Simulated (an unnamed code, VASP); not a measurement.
# Two plane-wave programs on W

```
W
1.0
    -1.59256    1.59256    1.59256
     1.59256   -1.59256    1.59256
     1.59256    1.59256   -1.59256
W
1
Direct
  0.00000 0.00000 0.00000
```

Alike in both runs: task relaxation of cell and atoms; functional PBE; k mesh 18 × 18 × 18; occupations gaussian, width 0.1 eV; no spin polarisation.

```csv
,VASP,unnamed code
version,VASP 6.6.1,unnamed code
potentials or method,"VASP PAW PBE potentials, release 64 (W_sv)","scalar-relativistic, plane waves, PAW"
plane-wave cutoff (eV),500,600
valence electrons in the cell,14,14
```

```csv
,VASP,unnamed code,unnamed code less VASP
"gap on the k mesh at the Fermi level, each at its own relaxed structure (eV)",none,none,-
relaxed volume (Å³/atom),16.16,16.13,-0.025
relaxed length of the cell vector where the two differ most in proportion (Å),2.758,2.757,-0.0014
```

A gap of «none» marks a metal or a gap that the smearing closes.

Spin-orbit coupling is off throughout.

Time and hardware:

- unnamed code: 1.8 s of wall time on 4 threads of an Intel Xeon 6975P-C (Granite Rapids), started by `dft run input.yaml --threads 4 --pin off --max-ram 10240MiB --backend cpu --events-out ev --progress --plain --runs-dir out`.

Each time is that of a single run on a host shared with other jobs, which can slow it. The unnamed code's time covers its whole relaxation, of 4 steps. The unnamed code was a development build.
